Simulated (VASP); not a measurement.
# AgO (I-4m2) in VASP: notebook

Runs on AgO. Level: PBEsol. Tasks: single point.

Everything below comes from runs of VASP 6.6.1. Logs are shortened: lines on timing, memory, paths and dates and some standing lists are left out, and cuts for length are marked.

## Step 1: The cell of the first run

Symmetry: I-4m2, No. 119, tetragonal system. Conventional cell: a = 3.235 Å, b = 3.235 Å, c = 4.816 Å, α = 90.00°, β = 90.00°, γ = 90.00°. Ag (site symmetry -4m2) has 4 O at 2.02 Å within 2.7 Å. O (site symmetry -4m2) has 4 Ag at 2.02 Å within 2.7 Å.

## Step 2: Single point, PBEsol (strain -0.050 along x and y, +0.000 along z)

The input, INCAR:

```
SYSTEM = AgO
PREC = Accurate
ENCUT = 520
EDIFF = 1E-6
ISMEAR = 0
SIGMA = 0.15
LREAL = .False.
LASPH = .True.
NELM = 60
ALGO = Normal
ISIF = 2
LWAVE = .False.
LCHARG = .False.
GGA = PS
NBANDS = 16
```

The input, KPOINTS:

```
Automatic mesh
0
Gamma
  18 18 18
  0 0 0
```

The input, POSCAR:

```
AgO
1.0
    0.0000000000      2.2876000000      2.4080000000
    2.2876000000      0.0000000000      2.4080000000
    2.2876000000      2.2876000000      0.0000000000
Ag O
1 1
Direct
    0.0000000000      0.0000000000      0.0000000000
    0.7500000000      0.7500000000      0.7500000000
```

Potentials or basis: VASP PAW PBE potentials, release 64 (Ag, O).

Started as:

```console
$ cat potpaw_PBE.64/Ag/POTCAR potpaw_PBE.64/O/POTCAR > POTCAR
$ mpirun -np 1 vasp_std > vasp.out
```

OUTCAR:

```text
SYSTEM = AgO
   PREC = Accurate
   ENCUT = 520
   EDIFF = 1E-6
   ISMEAR = 0
   LREAL = .False.
   LASPH = .True.
   NELM = 60
   ISIF = 2
   GGA = PS

 ion  position               nearest neighbor table
   1  0.000  0.000  0.000-   2 2.02   2 2.02   2 2.02   2 2.02
   2  0.750  0.750  0.750-   1 2.02   1 2.02   1 2.02   1 2.02

  LATTYP: Found a body centered tetragonal cell.
 ALAT       =     3.2351549453
 C/A-ratio  =     1.4886458551

  Lattice vectors:

 A1 = (  -2.2876000000,   0.0000000000,   2.4080000000)
 A2 = (   2.2876000000,   0.0000000000,   2.4080000000)
 A3 = (   0.0000000000,   2.2876000000,  -2.4080000000)

Analysis of symmetry for initial positions (statically):
=====================================================================
 Subroutine PRICEL returns:
 Original cell was already a primitive cell.

 Routine SETGRP: Setting up the symmetry group for a
 body centered tetragonal supercell.

 Subroutine GETGRP returns: Found  8 space group operations
 (whereof  8 operations were pure point group operations)
 out of a pool of 16 trial point group operations.

The static configuration has the point symmetry D_2d.

Analysis of symmetry for dynamics (positions and initial velocities):
=====================================================================
 Subroutine PRICEL returns:
 Original cell was already a primitive cell.

 Routine SETGRP: Setting up the symmetry group for a
 body centered tetragonal supercell.

 Subroutine GETGRP returns: Found  8 space group operations
 (whereof  8 operations were pure point group operations)
 out of a pool of 16 trial point group operations.

The dynamic configuration has the point symmetry D_2d.

 Subroutine INISYM returns: Found  8 space group operations
 (whereof  8 operations are pure point group operations),
 and found     1 'primitive' translations

----------------------------------------------------------------------------------------

                                     Primitive cell

  volume of cell :      25.2027

  direct lattice vectors                    reciprocal lattice vectors
     0.000000000  2.287600000  2.408000000    -0.218569680  0.218569680  0.207641196
     2.287600000  0.000000000  2.408000000     0.218569680 -0.218569680  0.207641196
     2.287600000  2.287600000  0.000000000     0.218569680  0.218569680 -0.207641196

  length of vectors
     3.321381905  3.321381905  3.235154945     0.372371154  0.372371154  0.372371154

  position of ions in fractional coordinates (direct lattice)
     0.000000000  0.000000000  0.000000000
     0.750000000  0.750000000  0.750000000

  ion indices of the primitive-cell ions
   primitive index   ion index
                 1           1
                 2           2

----------------------------------------------------------------------------------------

 KPOINTS: Automatic mesh

Automatic generation of k-mesh.
 Grid dimensions read from file:
 generate k-points for:   18   18   18

 Generating k-lattice:

  Cartesian coordinates                     Fractional coordinates (reciprocal lattice)
    -0.012142760  0.012142760  0.011535622     0.055555556  0.000000000  0.000000000
     0.012142760 -0.012142760  0.011535622     0.000000000  0.055555556  0.000000000
     0.012142760  0.012142760 -0.011535622     0.000000000  0.000000000  0.055555556

  Length of vectors
     0.020687286  0.020687286  0.020687286

  Shift w.r.t. Gamma in fractional coordinates (k-lattice)
     0.000000000  0.000000000  0.000000000

 Subroutine IBZKPT returns following result:
 ===========================================

 Found    480 irreducible k-points:

 Following reciprocal coordinates:
            Coordinates               Weight
  0.000000  0.000000  0.000000      1.000000
  0.055556 -0.000000  0.000000      8.000000
  0.111111 -0.000000  0.000000      8.000000
  0.166667  0.000000  0.000000      8.000000
  0.222222 -0.000000  0.000000      8.000000
  0.277778 -0.000000  0.000000      8.000000
[... 16 lines left out ...]
 -0.277778  0.055556  0.000000      8.000000
 -0.222222  0.055556  0.000000      8.000000
 [... further k-points ...]
   k-points           NKPTS =    480   k-points in BZ     NKDIM =    480   number of bands    NBANDS=     16
   number of dos      NEDOS =    301   number of ions     NIONS =      2
   total plane-waves  NPLWV =  18816
   dimension x,y,z NGX =    28 NGY =   28 NGZ =   24
   dimension x,y,z NGXF=    56 NGYF=   56 NGZF=   48
   ions per type =               1   1
   NGX,Y,Z   is equivalent  to a cutoff of  14.01, 14.01, 12.33 a.u.
   NGXF,Y,Z  is equivalent  to a cutoff of  28.03, 28.03, 24.67 a.u.
 SYSTEM =  AgO
   PREC   = accura    normal or accurate (medium, high low for compatibility)
   ISTART =      0    job   : 0-new  1-cont  2-samecut
   ICHARG =      2    charge: 1-file 2-atom 10-const
   ISPIN  =      1    spin polarized calculation?
   LNONCOLLINEAR =      F non collinear calculations
   LSORBIT =      F    spin-orbit coupling
   LASPH  =      T    aspherical Exc in radial PAW
   ENCUT  =  520.0 eV  38.22 Ry    6.18 a.u.   6.18  6.18  6.02*2*pi/ulx,y,z
   NELM   =     60;   NELMIN=  2; NELMDL= -5     # of ELM steps
   EDIFF  = 0.1E-05   stopping-criterion for ELM
   LREAL  =      F    real-space projection
   EDIFFG = 0.1E-04   stopping-criterion for IOM
   NSW    =      0    number of steps for IOM
   IBRION =     -1    ionic relax: 0-MD 1-quasi-New 2-CG
   NFREE  =      0    steps in history (QN), initial steepest desc. (CG)
   ISIF   =      2    stress and relaxation
   ISYM   =      2    0-nonsym 1-usesym 2-fastsym
   POTIM  = 0.5000    time-step for ionic-motion
   TEBEG  =    0.0;   TEEND  =   0.0 temperature during run
   PSTRESS=    0.0 pullay stress
   NELECT =      17.0000    total number of electrons
   NUPDOWN=      -1.0000    fix difference up-down
   EMIN   =  10.00;   EMAX   =-10.00  energy-range for DOS
   EFERMI =   0.00;   METHOD = LEGACY
   ISMEAR =     0;   SIGMA  =   0.15  broadening in eV -4-tet -1-fermi 0-gaus
   EFERMI_NEDOS =   21; number of points for ismear=-14 and -15
   IALGO  =     38    algorithm
   IMIX   =      4    mixing-type and parameters
     AMIX     =   0.40;   BMIX     =  1.00
     AMIX_MAG =   1.60;   BMIX_MAG =  1.00
  volume/ion in A,a.u.               =      12.60        85.04
  Fermi-wavevector in a.u.,A,eV,Ry     =   1.435739  2.713154 28.046333  2.061347
  Thomas-Fermi vector in A             =   2.555005
   LORBIT       =      0    0 simple, 1 ext, 2 COOP (PROOUT), +10 PAW based schemes
   GGA     = PS    functional components
   LHFCALC =     F    Hartree Fock is set to
   AEXX    =    0.0000 exact exchange contribution
   IVDW    =     0    specifies the selected vdW correction
   LEPSILON=     F    determine dielectric tensor
   LRPA    =     F    only Hartree local field effects (RPA)
 non-spin polarized calculation
 Gauss-broadening in eV      SIGMA  =   0.15
  energy-cutoff  :      520.00
  volume of cell :       25.20
 maximum number of plane-waves:       692
 NGX is ok and might be reduce to    28

 number of electron      17.0000001 magnetization

 Free energy of the ion-electron system (eV)
  ---------------------------------------------------
  ext. energy  EPLUGINS =         0.00000000
  ---------------------------------------------------
  free energy    TOTEN  =        -7.67802172 eV

  energy without entropy =       -7.65646368  energy(sigma->0) =       -7.66724270

 E-fermi :   6.2786     XC(G=0): -11.8890

 val. band max:        6.2763852792   @ k =   0.4444  -0.0000   0.0556
 cond. band min:       6.2803238584   @ k =  -0.0556   0.2222   0.1667
 fundamental gap:      0.0039385792
 Fermi energy:         6.2785887759

 k-point     1 :       0.0000    0.0000    0.0000
  band No.  band energies     occupation
      1     -12.9579      2.00000
      2      -0.7464      2.00000
      3      -0.6400      2.00000
      4      -0.6400      2.00000
      5       2.4896      2.00000
      6       2.7042      2.00000
[... 8 lines left out ...]
     15      26.0197      0.00000
     16      27.0586      0.00000

 k-point     2 :       0.0556   -0.0000    0.0000
  band No.  band energies     occupation
      1     -12.9434      2.00000
      2      -0.7421      2.00000
      3      -0.6424      2.00000
      4      -0.6212      2.00000
      5       2.4859      2.00000
      6       2.6951      2.00000
[... 8 lines left out ...]
     15      26.1944      0.00000
     16      26.9147      0.00000

 k-point     3 :       0.1111   -0.0000    0.0000
  band No.  band energies     occupation
      1     -12.9014      2.00000
      2      -0.7466      2.00000
      3      -0.6228      2.00000
      4      -0.5673      2.00000
      5       2.4790      2.00000
      6       2.6720      2.00000
[... 8 lines left out ...]
     15      26.0686      0.00000
     16      26.5899      0.00000

 k-point     4 :       0.1667    0.0000    0.0000
  band No.  band energies     occupation
      1     -12.8376      2.00000
      2      -0.7565      2.00000
      3      -0.5644      2.00000
      4      -0.4861      2.00000
      5       2.4804      2.00000
      6       2.6460      2.00000
[... 8 lines left out ...]
     15      25.8592      0.00000
     16      26.2813      0.00000
[... 324 lines left out ...]
 k-point    22 :      -0.3333    0.0556    0.0000
  band No.  band energies     occupation
      1     -12.5730      2.00000
      2      -0.4523      2.00000
      3      -0.2887      2.00000
      4      -0.1811      2.00000
      5       2.6267      2.00000
      6       2.7888      2.00000
[... 8 lines left out ...]
     15      26.4547      0.00000
     16      27.0606      0.00000

 k-point    23 :      -0.2778    0.0556    0.0000
  band No.  band energies     occupation
      1     -12.6426      2.00000
      2      -0.6214      2.00000
      3      -0.3557      2.00000
      4      -0.2628      2.00000
      5       2.5739      2.00000
      6       2.6909      2.00000
[... 8 lines left out ...]
     15      25.7582      0.00000
     16      26.7162      0.00000

 k-point    24 :      -0.2222    0.0556    0.0000
  band No.  band energies     occupation
      1     -12.7214      2.00000
      2      -0.7331      2.00000
      3      -0.4283      2.00000
      4      -0.3586      2.00000
      5       2.5573      2.00000
      6       2.6105      2.00000
[... 8 lines left out ...]
     15      25.3780      0.00000
     16      26.5107      0.00000

 [... further k-points ...]

------------------------ aborting loop because EDIFF is reached ----------------------------------------

  FORCE on cell =-STRESS in cart. coord.  units (eV):
  Direction    XX          YY          ZZ          XY          YZ          ZX
  --------------------------------------------------------------------------------------
  -------------------------------------------------------------------------------------
  Total        4.7235966      4.7235966      5.2743152      0.0000000      0.0000000      0.0000000
  in kB      300.2871398    300.2871398    335.2972638      0.0000000      0.0000000      0.0000000
  external PRESSURE =     311.9571811 kB  Pullay stress =       0.0000000 kB

 VOLUME and BASIS-vectors are now :
 -----------------------------------------------------------------------------
  energy-cutoff  :      520.00
  volume of cell :       25.20
      direct lattice vectors                 reciprocal lattice vectors
     0.000000000  2.287600000  2.408000000    -0.218569680  0.218569680  0.207641196
     2.287600000  0.000000000  2.408000000     0.218569680 -0.218569680  0.207641196
     2.287600000  2.287600000  0.000000000     0.218569680  0.218569680 -0.207641196

 POSITION                                       TOTAL-FORCE (eV/Angst)
 -----------------------------------------------------------------------------------
      0.00000      0.00000      0.00000        -0.000000     -0.000000      0.000000
      3.43140      3.43140      3.61200         0.000000      0.000000     -0.000000
 -----------------------------------------------------------------------------------
    total drift:                               -0.000006     -0.000006      0.000004

  FREE ENERGIE OF THE ION-ELECTRON SYSTEM (eV)
  ---------------------------------------------------
  free  energy   TOTEN  =        -7.6780217244 eV

  energy  without entropy=       -7.6564636758  energy(sigma->0) =       -7.66724270
```

Wall time 3.4 min (1 thread of Intel Xeon Platinum 8488C (Sapphire Rapids), shared host); peak memory 0.3 GiB.

What came out:

```yaml
Free_energy: -7.6780 eV
Pressure: 31.2 GPa
Band_gap_on_the_k_mesh: zero (an odd number of electrons rules out a gap without spin polarisation)
```

Caveat: the cell differs from its parent crystal (strain -0.050 along x and y, +0.000 along z); the cell stands under pressure; the PAW data sets were made with another functional, which shifts forces and pressure a little; an odd number of electrons without spin polarisation forces a metal; a magnetic or distorted state may lie lower.

(Part 1 of 2 ends here.)
